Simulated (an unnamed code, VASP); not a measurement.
# Na3I2 in VASP and in the unnamed code

```
CELL_PARAMETERS angstrom
6.69201 0.00000 0.00000
-3.34600 5.79545 0.00000
0.00000 0.00000 8.59550
ATOMIC_POSITIONS crystal
Na 0.68655 0.68655 0.00000
Na 0.31345 0.00000 0.00000
Na 0.00000 0.31345 0.00000
I 0.00000 0.00000 0.25261
I 0.00000 0.00000 0.74739
```

Alike in both runs: functional PBE; k mesh 6 × 6 × 4; occupations gaussian, width 0.1 eV; no spin polarisation.

The unnamed code relaxed the structure, and its values are those at the end. VASP's run is a single point on that final structure, the one shown.

|  | VASP | unnamed code |
| --- | --- | --- |
| version | VASP 6.6.1 | unnamed code |
| potentials or method | VASP PAW PBE potentials, release 64 (Na_pv, I) | scalar-relativistic, plane waves, PAW |
| plane-wave cutoff (eV) | 520 | 420 |
| valence electrons in the cell | 35 | 61 |

```csv
,VASP,unnamed code,unnamed code less VASP
gap on the k mesh at the Fermi level (eV),none,none,-
pressure (GPa),0.2,0.2,-0.01
rms of the force components (eV/Å),0.003,0.002,-0.0014
```

A gap of «none» marks a metal or a gap that the smearing closes. With one functional, cell and mesh, what is left measures potentials, basis and numerics. VASP's potentials hold 35 valence electrons a cell and the unnamed code's 61, so a difference there can come from the potentials and not from the codes.

Spin-orbit coupling is off throughout.

Run times:

- unnamed code: 123 s of wall time on 1 thread of an AMD EPYC 9B14 (Zen 4), started by `dft run input.yaml --threads 1 --pin off --max-ram 2560MiB --backend cpu --events-out ev --progress --plain --runs-dir out`.

Each run was timed once on a shared host, so it is rough. The unnamed code's time covers its whole relaxation, of 14 steps. The unnamed code was a development build. These times show the scale of the cost.
